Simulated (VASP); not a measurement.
# C in VASP: further runs

C is run at these levels: PBE+D3(BJ); tasks: single point.

Program: VASP 6.6.1. These are calculated values, not measurements. Logs are shortened: lines on timing, memory, paths and dates and some standing lists are left out, and cuts for length are marked.

### 1 The cell of the first run

The cell holds a slab with vacuum, 32 atoms: a = 9.860 Å, b = 9.860 Å, c = 21.480 Å, α = 90.00°, β = 90.00°, γ = 120.00°.

### 2 Single point, PBE+D3(BJ)

Input file INCAR:

```
  ALGO = Normal
  DIPOL = 0.5 0.5 0.372
  EDIFF = 1E-6
  ENCUT = 520
  GGA = PE
  GGA_COMPAT = F
  IDIPOL = 3
  ISIF = 2
  ISMEAR = 0
  IVDW = 12
  LASPH = T
  LCHARG = F
  LDIPOL = T
  LREAL = Auto
  LWAVE = F
  NBANDS = 86
  NELM = 120
  NELMDL = -8
  PREC = Accurate
  SIGMA = 0.05
```

Input file KPOINTS:

```
k-points
0
Gamma
  2 2 1
```

Input file POSCAR:

```
C
1.0
    9.8601980332      0.0000000000      0.0000000000
   -4.9300990166      8.5391819831      0.0000000000
    0.0000000000      0.0000000000     21.4803100064
C
32
Direct
    0.4166666667      0.3333333333      0.3724341035
    0.4166873501      0.5833361753      0.3721631160
    0.4167139340      0.8333641206      0.3721037658
    0.4166755902      0.0833556313      0.3724591677
    0.6667024704      0.3333450360      0.3724019323
    0.6666828663      0.5833343120      0.3719400939
    0.6668004286      0.8334118028      0.3711423628
    0.6667657353      0.0833633188      0.3717274991
    0.9167194028      0.3332952622      0.3721498525
    0.9166957521      0.5833443468      0.3724139533
    0.9166576328      0.8334151256      0.3716706368
    0.9167346256      0.0833617591      0.3711971145
    0.1666298580      0.3332596136      0.3721882993
    0.1666796396      0.5833132124      0.3725019522
    0.1666678148      0.8333686548      0.3724885465
    0.1666205295      0.0833877916      0.3721662525
    0.3332970546      0.1666687974      0.3724732232
    0.3333059531      0.4166394073      0.3723528203
    0.3333562678      0.6666786479      0.3722933363
    0.3333574688      0.9166931239      0.3724331823
    0.5833745593      0.1666663843      0.3722831849
    0.5833387595      0.4166587391      0.3723530514
    0.5833747402      0.6667233883      0.3716512745
    0.5834016708      0.9167033670      0.3715250137
    0.8334647186      0.1666412134      0.3715406001
    0.8333855507      0.4166523473      0.3723919763
    0.8333750503      0.6667169499      0.3719921398
    0.8334089511      0.9167817551      0.3710584558
    0.0832619241      0.1666489120      0.3717698088
    0.0833656463      0.4166416053      0.3723168019
    0.0833625595      0.6666781696      0.3725239988
    0.0833376976      0.9167284015      0.3721667378
```

Potentials or basis: VASP PAW PBE potentials, release 64 (C).

The run is started by

```bash
> cat potpaw_PBE.64/C/POTCAR > POTCAR
> mpirun -np 1 vasp_std > vasp.out
```

OUTCAR:

```text
EDIFF = 1E-6
   ENCUT = 520
   GGA = PE
   ISIF = 2
   ISMEAR = 0
   IVDW = 12
   LASPH = T
   LREAL = Auto
   NELM = 120
   NELMDL = -8
   PREC = Accurate
 IVDW          = 12

 ion  position               nearest neighbor table
   1  0.417  0.333  0.372-  17 1.42  18 1.42  22 1.42
   2  0.417  0.583  0.372-  19 1.42  23 1.42  18 1.42
   3  0.417  0.833  0.372-  19 1.42  20 1.42  24 1.42
   4  0.417  0.083  0.372-  20 1.42  17 1.42  21 1.42
   5  0.667  0.333  0.372-  22 1.42  21 1.42  26 1.42
   6  0.667  0.583  0.372-  22 1.42  27 1.42  23 1.42
[... 24 lines left out ...]
  31  0.083  0.667  0.373-  10 1.42  14 1.42  15 1.42
  32  0.083  0.917  0.372-  16 1.42  11 1.42  15 1.42

  LATTYP: Found a hexagonal cell.
 ALAT       =     9.8601980332
 C/A-ratio  =     2.1784866728

  Lattice vectors:

 A1 = (   9.8601980332,   0.0000000000,   0.0000000000)
 A2 = (  -4.9300990166,   8.5391819831,   0.0000000000)
 A3 = (   0.0000000000,   0.0000000000,  21.4803100064)

Analysis of symmetry for initial positions (statically):
=====================================================================
 Subroutine PRICEL returns:
 Original cell was already a primitive cell.

 Routine SETGRP: Setting up the symmetry group for a
 hexagonal supercell.

 Subroutine GETGRP returns: Found  1 space group operations
 (whereof  1 operations were pure point group operations)
 out of a pool of 24 trial point group operations.

The static configuration has the point symmetry C_1 .

Analysis of symmetry for dynamics (positions and initial velocities):
=====================================================================
 Subroutine PRICEL returns:
 Original cell was already a primitive cell.

 Routine SETGRP: Setting up the symmetry group for a
 hexagonal supercell.

 Subroutine GETGRP returns: Found  1 space group operations
 (whereof  1 operations were pure point group operations)
 out of a pool of 24 trial point group operations.

The dynamic configuration has the point symmetry C_1 .

 Subroutine INISYM returns: Found  1 space group operations
 (whereof  1 operations are pure point group operations),
 and found     1 'primitive' translations

----------------------------------------------------------------------------------------

                                     Primitive cell

  volume of cell :    1808.5997

  direct lattice vectors                    reciprocal lattice vectors
     9.860198033  0.000000000  0.000000000     0.101417841  0.058553618  0.000000000
    -4.930099017  8.539181983  0.000000000     0.000000000  0.117107236  0.000000000
     0.000000000  0.000000000 21.480310006     0.000000000  0.000000000  0.046554263

  length of vectors
     9.860198033  9.860198033 21.480310006     0.117107236  0.117107236  0.046554263

  position of ions in fractional coordinates (direct lattice)
     0.416666667  0.333333333  0.372434103
     0.416687350  0.583336175  0.372163116
     0.416713934  0.833364121  0.372103766
     0.416675590  0.083355631  0.372459168
     0.666702470  0.333345036  0.372401932
     0.666682866  0.583334312  0.371940094
[... 24 lines left out ...]
     0.083362560  0.666678170  0.372523999
     0.083337698  0.916728402  0.372166738

  ion indices of the primitive-cell ions
   primitive index   ion index
                 1           1
                 2           2
                 3           3
                 4           4
                 5           5
                 6           6
[... 24 lines left out ...]
                31          31
                32          32

----------------------------------------------------------------------------------------

 KPOINTS: k-points

Automatic generation of k-mesh.
 Grid dimensions read from file:
 generate k-points for:    2    2    1

 Generating k-lattice:

  Cartesian coordinates                     Fractional coordinates (reciprocal lattice)
     0.050708921  0.029276809  0.000000000     0.500000000  0.000000000  0.000000000
     0.000000000  0.058553618  0.000000000     0.000000000  0.500000000  0.000000000
     0.000000000  0.000000000  0.046554263     0.000000000  0.000000000  1.000000000

  Length of vectors
     0.058553618  0.058553618  0.046554263

  Shift w.r.t. Gamma in fractional coordinates (k-lattice)
     0.000000000  0.000000000  0.000000000

 Subroutine IBZKPT returns following result:
 ===========================================

 Found      4 irreducible k-points:

 Following reciprocal coordinates:
            Coordinates               Weight
  0.000000  0.000000  0.000000      1.000000
  0.500000  0.000000  0.000000      1.000000
  0.000000  0.500000  0.000000      1.000000
  0.500000  0.500000  0.000000      1.000000
   k-points           NKPTS =      4   k-points in BZ     NKDIM =      4   number of bands    NBANDS=     86
   number of dos      NEDOS =    301   number of ions     NIONS =     32
   total plane-waves  NPLWV = ******
   dimension x,y,z NGX =    80 NGY =   80 NGZ =  160
   dimension x,y,z NGXF=   160 NGYF=  160 NGZF=  320
   ions per type =              32
   NGX,Y,Z   is equivalent  to a cutoff of  13.49, 13.49, 12.38 a.u.
   NGXF,Y,Z  is equivalent  to a cutoff of  26.98, 26.98, 24.77 a.u.
 SYSTEM =  unknown system
   PREC   = accura    normal or accurate (medium, high low for compatibility)
   ISTART =      0    job   : 0-new  1-cont  2-samecut
   ICHARG =      2    charge: 1-file 2-atom 10-const
   ISPIN  =      1    spin polarized calculation?
   LNONCOLLINEAR =      F non collinear calculations
   LSORBIT =      F    spin-orbit coupling
   LASPH  =      T    aspherical Exc in radial PAW
   ENCUT  =  520.0 eV  38.22 Ry    6.18 a.u.  18.33 18.33 39.94*2*pi/ulx,y,z
   NELM   =    120;   NELMIN=  2; NELMDL= -8     # of ELM steps
   EDIFF  = 0.1E-05   stopping-criterion for ELM
   LREAL  =      T    real-space projection
   EDIFFG = 0.1E-04   stopping-criterion for IOM
   NSW    =      0    number of steps for IOM
   IBRION =     -1    ionic relax: 0-MD 1-quasi-New 2-CG
   NFREE  =      0    steps in history (QN), initial steepest desc. (CG)
   ISIF   =      2    stress and relaxation
   ISYM   =      2    0-nonsym 1-usesym 2-fastsym
   POTIM  = 0.5000    time-step for ionic-motion
   TEBEG  =    0.0;   TEEND  =   0.0 temperature during run
   PSTRESS=    0.0 pullay stress
   NELECT =     128.0000    total number of electrons
   NUPDOWN=      -1.0000    fix difference up-down
   EMIN   =  10.00;   EMAX   =-10.00  energy-range for DOS
   EFERMI =   0.00;   METHOD = LEGACY
   ISMEAR =     0;   SIGMA  =   0.05  broadening in eV -4-tet -1-fermi 0-gaus
   EFERMI_NEDOS =   21; number of points for ismear=-14 and -15
   IALGO  =     38    algorithm
   IMIX   =      4    mixing-type and parameters
     AMIX     =   0.40;   BMIX     =  1.00
     AMIX_MAG =   1.60;   BMIX_MAG =  1.00
  volume/ion in A,a.u.               =      56.52       381.41
  Fermi-wavevector in a.u.,A,eV,Ry     =   0.677169  1.279665  6.239066  0.458558
  Thomas-Fermi vector in A             =   1.754699
   LORBIT       =      0    0 simple, 1 ext, 2 COOP (PROOUT), +10 PAW based schemes
   GGA     = PE    functional components
   LHFCALC =     F    Hartree Fock is set to
   AEXX    =    0.0000 exact exchange contribution
   IVDW    =    12    specifies the selected vdW correction
   LEPSILON=     F    determine dielectric tensor
   LRPA    =     F    only Hartree local field effects (RPA)
 non-spin polarized calculation
 Gauss-broadening in eV      SIGMA  =   0.05
  energy-cutoff  :      520.00
  volume of cell :     1808.60
 maximum number of plane-waves:     48702
 NGX is ok and might be reduce to    80

 dipolmoment           0.000000      0.000000     -0.000001 electrons x Angstroem

 number of electron     127.9999997 magnetization

 dipolmoment           0.000000      0.000000      0.000005 electrons x Angstroem

 Free energy of the ion-electron system (eV)
  ---------------------------------------------------
  ext. energy  EPLUGINS =         0.00000000
  ---------------------------------------------------
  free energy    TOTEN  =      -295.23354372 eV

  energy without entropy =     -295.23354372  energy(sigma->0) =     -295.23354372

 E-fermi :  -3.5596     XC(G=0):  -2.0224

 val. band max:       -3.8638765038   @ k =   0.0000   0.5000   0.0000
 cond. band min:      -1.8933381221   @ k =   0.5000   0.0000   0.0000
 fundamental gap:      1.9705383817
 Fermi energy:        -3.5595821579

 k-point     1 :       0.0000    0.0000    0.0000
  band No.  band energies     occupation
      1     -22.3728      2.00000
      2     -20.9124      2.00000
      3     -20.9078      2.00000
      4     -20.9066      2.00000
      5     -20.9045      2.00000
      6     -20.9042      2.00000
[... 68 lines left out ...]
     75       1.2144      0.00000
     76       1.4919      0.00000

 k-point     2 :       0.5000    0.0000    0.0000
  band No.  band energies     occupation
      1     -22.0056      2.00000
      2     -22.0022      2.00000
      3     -21.2718      2.00000
      4     -21.2697      2.00000
      5     -19.8290      2.00000
      6     -19.8277      2.00000
[... 68 lines left out ...]
     75       1.7220      0.00000
     76       1.7222      0.00000

 k-point     3 :       0.0000    0.5000    0.0000
  band No.  band energies     occupation
      1     -22.0056      2.00000
      2     -22.0022      2.00000
      3     -21.2720      2.00000
      4     -21.2696      2.00000
      5     -19.8288      2.00000
      6     -19.8281      2.00000
[... 68 lines left out ...]
     75       1.7221      0.00000
     76       1.7222      0.00000

 k-point     4 :       0.5000    0.5000    0.0000
  band No.  band energies     occupation
      1     -22.0059      2.00000
      2     -22.0019      2.00000
      3     -21.2712      2.00000
      4     -21.2703      2.00000
      5     -19.8286      2.00000
      6     -19.8274      2.00000
[... 68 lines left out ...]
     75       1.7221      0.00000
     76       1.7222      0.00000
 [bands above 76 left out]

------------------------ aborting loop because EDIFF is reached ----------------------------------------

 vacuum level on the upper side and lower side of the slab       (xc-potential included)        -0.134        -0.134

 Edisp (eV)   -2.83566

 E8    (eV) :    -0.8874

  FORCE on cell =-STRESS in cart. coord.  units (eV):
  Direction    XX          YY          ZZ          XY          YZ          ZX
  --------------------------------------------------------------------------------------
  -------------------------------------------------------------------------------------
  Total       1.52353     1.52973    -0.20396     0.00150     0.00016    -0.00133
  in kB       1.34965     1.35514    -0.18068     0.00133     0.00014    -0.00118
  external pressure =        0.84 kB  Pullay stress =        0.00 kB

 VOLUME and BASIS-vectors are now :
 -----------------------------------------------------------------------------
  energy-cutoff  :      520.00
  volume of cell :     1808.60
      direct lattice vectors                 reciprocal lattice vectors
     9.860198033  0.000000000  0.000000000     0.101417841  0.058553618  0.000000000
    -4.930099017  8.539181983  0.000000000     0.000000000  0.117107236  0.000000000
     0.000000000  0.000000000 21.480310006     0.000000000  0.000000000  0.046554263

 POSITION                                       TOTAL-FORCE (eV/Angst)
 -----------------------------------------------------------------------------------
      2.46505      2.84639      8.00000        -0.001090     -0.001030     -0.008353
      1.23271      4.98121      7.99418        -0.003098      0.004336     -0.014609
      0.00031      7.11625      7.99290        -0.000078     -0.001470      0.000381
      3.69755      0.71179      8.00054         0.004015     -0.000973     -0.004508
      4.93039      2.84649      7.99931         0.003345     -0.004906     -0.006403
      3.69773      4.98120      7.98939        -0.001138      0.009247      0.001081
[... 24 lines left out ...]
     -2.46482      5.69289      8.00193        -0.002925      0.002188     -0.003039
     -3.69784      7.82811      7.99426        -0.000870     -0.008958     -0.012996
 -----------------------------------------------------------------------------------
    total drift:                                0.007608      0.004744     -0.035747

  FREE ENERGIE OF THE ION-ELECTRON SYSTEM (eV)
  ---------------------------------------------------
  free  energy   TOTEN  =      -298.0692070732 eV

  energy  without entropy=     -298.0692070732  energy(sigma->0) =     -298.06920707

 vacuum level on the upper side and lower side of the slab         1.274         1.274
```

Wall time 39 min (1 thread of Intel Xeon 8259CL, shared host); peak memory 1.8 GiB.

What came out:

```yaml
Free_energy: -298.0692 eV
Largest_force: 0.059 eV/Å
Dispersion_energy_per_atom: -0.089 eV
```

Forces on the atoms (eV/Å):
```
C   -0.001 -0.001 -0.008
C   -0.003  0.004 -0.015
C    0.000 -0.001  0.000
C    0.004 -0.001 -0.005
C    0.003 -0.005 -0.006
C   -0.001  0.009  0.001
C   -0.039 -0.015  0.029
C   -0.008 -0.002  0.001
C   -0.006  0.009 -0.011
C    0.000  0.002 -0.007
C    0.029 -0.015  0.002
C   -0.012 -0.005  0.032
C    0.003  0.029 -0.005
C    0.002  0.010 -0.001
C    0.006 -0.001 -0.005
C    0.026 -0.015 -0.012
C    0.007  0.005 -0.003
C    0.009  0.006 -0.007
C    0.002  0.001 -0.008
C   -0.001 -0.003 -0.007
C    0.001  0.005 -0.006
C    0.004  0.006 -0.006
C    0.012 -0.011  0.013
C   -0.002 -0.004  0.011
C   -0.053  0.019  0.017
C   -0.007  0.002 -0.006
C   -0.007 -0.006 -0.004
C    0.007 -0.034  0.024
C    0.036  0.014  0.017
C   -0.006  0.006 -0.009
C   -0.003  0.002 -0.003
C   -0.001 -0.009 -0.013
```

[end of part 1 of 2]
